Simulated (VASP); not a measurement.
## LiF: single point with r2SCAN

LiF:

```
CELL_PARAMETERS angstrom
0.00000 2.01300 2.01300
2.01300 0.00000 2.01300
2.01300 2.01300 0.00000
ATOMIC_POSITIONS crystal
Li 0.00000 0.00000 0.00000
F 0.52500 0.50000 0.48500
```

```
Program                : VASP 6.6.1
Task                   : single point
Functional             : r2SCAN
Potentials or basis    : VASP PAW PBE potentials, release 64 (Li_sv, F)
Cutoff                 : 830 eV
k mesh                 : 2 × 2 × 2
Occupations            : gaussian, width 0.01 eV
Spin                   : no spin polarisation
Dipole correction      : no
Further INCAR settings : ALGO = Normal; EDIFF = 1e-06; NBANDS = 12
```

```json
{
  "Pressure": "3.0 GPa",
  "Largest force": "0.071 eV/Å",
  "Band gap on the k mesh": "10.10 eV"
}
```

Forces in eV/Å, atoms in the order of the input:
```
Li  -0.032  0.020  0.061
F    0.032 -0.020 -0.061
```

Stress tensor (GPa, compression positive):
```
 2.91  0.01  0.02
 0.01  2.84 -0.01
 0.02 -0.01  3.16
```

Levels at points of the mesh, in eV from the valence-band top:
```csv
k point,band 2,band 3,band 4,band 5,band 6,band 7,band 8,band 9
"(0.00, 0.00, 0.00)",-21.11,-0.01,0.00,0.00,10.10,25.07,25.15,25.29
"(0.50, 0.00, 0.00)",-20.68,-2.55,-0.25,-0.25,11.66,18.01,20.20,20.21
"(0.00, 0.50, 0.00)",-20.68,-2.55,-0.25,-0.25,11.66,17.98,20.22,20.27
"(0.00, 0.00, 0.50)",-20.68,-2.55,-0.25,-0.25,11.66,17.99,20.21,20.25
"(0.50, 0.50, 0.50)",-20.68,-2.55,-0.25,-0.25,11.66,17.99,20.22,20.26
"(0.50, 0.50, 0.00)",-20.42,-3.07,-1.03,-1.03,15.93,17.25,18.88,21.75
"(0.00, 0.50, 0.50)",-20.42,-3.07,-1.04,-1.03,15.94,17.23,18.82,21.76
"(0.50, 0.00, 0.50)",-20.42,-3.07,-1.04,-1.03,15.95,17.23,18.80,21.76
```

Wall time 17 s on 1 thread of AMD EPYC 7R13 Processor (Zen 3), with other jobs on the host, peak memory 0.12 GiB.

Caveat: the k points lie up to 1.35 Å⁻¹ apart; the PAW data sets were made with another functional, which shifts forces and pressure a little.
